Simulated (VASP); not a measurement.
**SnS2: single point with PBE+D3(BJ)**

SnS2, a slab with vacuum:

```
CELL_PARAMETERS angstrom
3.44500 0.00000 0.00000
-1.72250 2.98346 0.00000
0.00000 0.00000 31.91554
ATOMIC_POSITIONS crystal
S 0.00000 0.00000 0.45714
S 0.66667 0.33333 0.54289
Sn 0.33333 0.66667 0.50001
```

```yaml
Program: VASP 6.6.1
Task: single point
Functional: PBE
Dispersion: D3(BJ)
Potentials_or_basis: VASP PAW PBE potentials, release 64 (S, Sn_d)
Cutoff: 400 eV
k_mesh: 9 × 9 × 1
Occupations: gaussian, width 0.02 eV
Spin: no spin polarisation
```

```
Largest force              : 2.920 eV/Å
Band gap on the k mesh     : 2.09 eV, indirect (least direct gap 2.37 eV)
Dispersion energy per atom : -0.271 eV
```

Forces on the atoms (eV/Å):
```
S    0.000  0.000 -2.920
S    0.000  0.000  2.920
Sn   0.000  0.000  0.000
```

Levels at points of the mesh, in eV from the valence-band top:
| k point | band 9 | band 10 | band 11 | band 12 | band 13 | band 14 | band 15 | band 16 | band 17 | band 18 |
| --- | --- | --- | --- | --- | --- | --- | --- | --- | --- | --- |
| (0.00, 0.00, 0.00) | -1.18 | -0.67 | -0.67 | -0.11 | -0.11 | 3.80 | 4.11 | 5.84 | 5.84 | 6.21 |

Run time: 110 s on 1 thread of AMD EPYC 9R45 (Zen 5) (shared host), peak memory 0.31 GiB.

Caveat: spin-orbit coupling is left out, which moves the levels of the heavy elements.
